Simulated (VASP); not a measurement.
Input of a VASP 6.6.1 run:

Contents of INCAR:

```
PREC = Accurate
ENCUT = 750
EDIFF = 1E-6
ISMEAR = -1
SIGMA = 0.01
LREAL = F
LASPH = T
NELM = 120
ALGO = Normal
ISIF = 2
LWAVE = F
LCHARG = F
GGA = PE
NBANDS = 17
GGA_COMPAT = F
```

The input KPOINTS:

```
Automatic mesh
0
Gamma
  4 4 4
```

File POSCAR:

```
LiSb3
1.0
    4.6763021048      0.0000000000      0.0000000000
    0.0000000000      4.6763021048      0.0000000000
    0.0000000000      0.0000000000      4.6763021048
Li Sb
1 3
Direct
    0.0000000000      0.0000000000      0.0000000000
    0.0000000000      0.5000000000      0.5000000000
    0.5000000000      0.0000000000      0.5000000000
    0.5000000000      0.5000000000      0.0000000000
```

Potentials or basis: VASP PAW PBE potentials, release 64 (Li_sv, Sb).

Command:

```console
$ cat potpaw_PBE.64/Li_sv/POTCAR potpaw_PBE.64/Sb/POTCAR > POTCAR
$ mpirun -np 1 vasp_std > vasp.out
```

(1) Estimate the pressure.

(2) What does it give for the band gap on the k mesh?

Results:

(1) -0.1 GPa.

(2) zero (bands 9 and 10 overlap by 2.28 eV).

Caveat: spin-orbit coupling is left out, which moves the levels of the heavy elements.

The PBE single point behind this (4 atoms in its input) needed 17 s on one MPI rank of Intel Xeon 8481C. The host was shared with other jobs, which can slow a run.
